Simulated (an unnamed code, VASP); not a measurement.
One calculation of SiRu, two programs

INCAR

```
SYSTEM = SiRu
ALGO = Normal ; EDIFF = 1E-8
ENCUT = 400 ; GGA = PE
GGA_COMPAT = .False. ; ISIF = 2
ISMEAR = -1 ; LASPH = .True.
LCHARG = .False. ; LEFG = .True.
LREAL = .False. ; LWAVE = .False.
NBANDS = 16 ; NELM = 120
PREC = Accurate ; SIGMA = 0.05
```

KPOINTS

```
k-points
0
Gamma
  9 9 9
  0 0 0
```

File POSCAR:

```
SiRu
1.0
    2.9161240700      0.0000000000      0.0000000000
    0.0000000000      2.9161240700      0.0000000000
    0.0000000000      0.0000000000      2.9161240700
Ru Si
1 1
Direct
    0.0000000000      0.0000000000      0.0000000000
    0.5000000000      0.5000000000      0.5000000000
```

Contents of input.yaml:

```yaml
crystal:
  lattice:
    - [2.91612407, 0.0, 0.0]
    - [0.0, 2.91612407, 0.0]
    - [0.0, 0.0, 2.91612407]
  atoms:
    - { symbol: Ru, position: [0.0, 0.0, 0.0] }
    - { symbol: Si, position: [0.5, 0.5, 0.5] }
kpoints:
  mp_grid: { grid: [9, 9, 9] }
scf:
  occupations: { method: fermi_dirac, width: 0.05 }
hamiltonian:
  xc: pbe
  pseudopotentials: { kind: all_electron, datasets: crystal }
output:
  forces: true
  stress: true
  eigenvalues: true
  efg: {}
```

Alike in both runs: task electric field gradients; functional PBE; k mesh 9 × 9 × 9; occupations fermi-dirac, width 0.05 eV; no spin polarisation.

|  | VASP | unnamed code |
| --- | --- | --- |
| version | VASP 6.6.1 | unnamed code |
| potentials or method | VASP PAW PBE potentials, release 64 (Ru_pv, Si), cutoff 400 eV | all-electron PAW datasets made for the crystal |

|  | VASP | unnamed code | unnamed code less VASP |
| --- | --- | --- | --- |
| gap on the k mesh at the Fermi level (eV) | none | none | - |
| pressure (GPa) | 5.2 | 5.7 | +0.51 |

A gap of «none» marks a metal or a gap that the smearing closes. The unnamed code ran all-electron here, and VASP with PAW potentials.

Time and hardware:

|  | VASP | unnamed code |
| --- | --- | --- |
| wall time | not given | 8.2 s |
| run on | 1 core | 1 thread |
| processor | AMD EPYC 9R45 (Zen 5) | Intel Xeon Platinum 8259CL (Skylake/Cascade Lake) |
| launch command | `mpirun -np 1 vasp_std > vasp.out` | `dft run input.yaml --threads 1 --pin off --max-ram 3072MiB --backend cpu --events-out ev --progress --plain --runs-dir out` |

Each run was timed once on a host shared with other jobs, which can slow it. A time includes anything else that the run computed. The unnamed code was a development build.
